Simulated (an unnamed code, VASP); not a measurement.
**NiSe2 in VASP and in the unnamed code**

The input INCAR:

```
SYSTEM = NiSe2
PREC = Accurate
ENCUT = 520
EDIFF = 1E-6
ISMEAR = 0
SIGMA = 0.1
LREAL = .FALSE.
LASPH = .TRUE.
NELM = 120
ALGO = Normal
ISIF = 2
LWAVE = .FALSE.
LCHARG = .TRUE.
LDIPOL = .TRUE.
IDIPOL = 3
DIPOL = 0.5 0.5 0.295
GGA = PE
IVDW = 12
LELF = .TRUE.
LVHAR = .TRUE.
LVACPOTAV = .TRUE.
NBANDS = 18
GGA_COMPAT = .FALSE.
NELMDL = -8
```

Contents of KPOINTS:

```
regular mesh
0
G
  9 9 1
  0 0 0
```

POSCAR

```
NiSe2
1.0
    3.3934548072      0.0000000000      0.0000000000
   -1.6967274036      2.9388180696      0.0000000000
    0.0000000000      0.0000000000     18.2542552704
Ni Se
1 2
Direct
    0.0000000000      0.0000000000      0.2945684475
    0.3333333333      0.6666666667      0.3700099057
    0.3333333333      0.6666666667      0.2191269893
```

Input for the unnamed code:

```yaml
crystal:
  lattice:
    - [3.3934548072, 0.0, 0.0]
    - [-1.6967274036, 2.9388180696, 0.0]
    - [0.0, 0.0, 18.2542552704]
  atoms:
    - { symbol: Ni, position: [0.0, 0.0, 0.2945684475] }
    - { symbol: Se, position: [0.3333333333, 0.6666666667, 0.3700099057] }
    - { symbol: Se, position: [0.3333333333, 0.6666666667, 0.2191269893] }
basis:
  ecutwfc: 420
kpoints:
  mp_grid: { grid: [9, 9, 1] }
hamiltonian:
  xc: pbe
  dispersion: d3bj
scf:
  occupations: { method: gaussian, width: 0.1 }
output:
  forces: true
  eigenvalues: true
efield:
  axis: 3
  dipole_correction: true
  ramp_width: 0.04
```

Alike in both runs: task single point; functional PBE; dispersion D3(BJ); k mesh 9 × 9 × 1; occupations gaussian, width 0.1 eV; no spin polarisation.

|  | VASP | unnamed code |
| --- | --- | --- |
| version | VASP 6.6.1 | unnamed code |
| potentials or method | VASP PAW PBE potentials, release 64 (Ni, Se) | scalar-relativistic, plane waves, PAW |
| plane-wave cutoff (eV) | 520 | 420 |
| valence electrons in the cell | 22 | 50 |

|  | VASP | unnamed code | unnamed code less VASP |
| --- | --- | --- | --- |
| gap on the k mesh at the Fermi level (eV) | none | none | - |
| rms of the force components (eV/Å) | 0.005 | 0.004 | -0.0012 |
| work function, face that differs most (eV) | 4.62 | 4.61 | -0.009 |

Atom by atom the forces differ by 0.009 eV/Å (rms over components). A gap of «none» marks a metal or a gap that the smearing closes. VASP's potentials hold 22 valence electrons a cell and the unnamed code's 50, so a difference there can come from the potentials and not from the codes.

How long it took:

|  | VASP | unnamed code |
| --- | --- | --- |
| wall time | not given | 5.2 s |
| run on | 1 core | 1 thread |
| processor | Intel Xeon 8481C | Arm Neoverse V2 |
| launch command | `mpirun -np 1 vasp_std > vasp.out` | `dft run input.yaml --threads 1 --pin off --max-ram 3072MiB --backend cpu --events-out ev --progress --plain --runs-dir out` |

Each run was timed once on a shared host, so it is rough. A run may also have computed things that aren't shown. The unnamed code was a development build. These times show the scale of the cost.
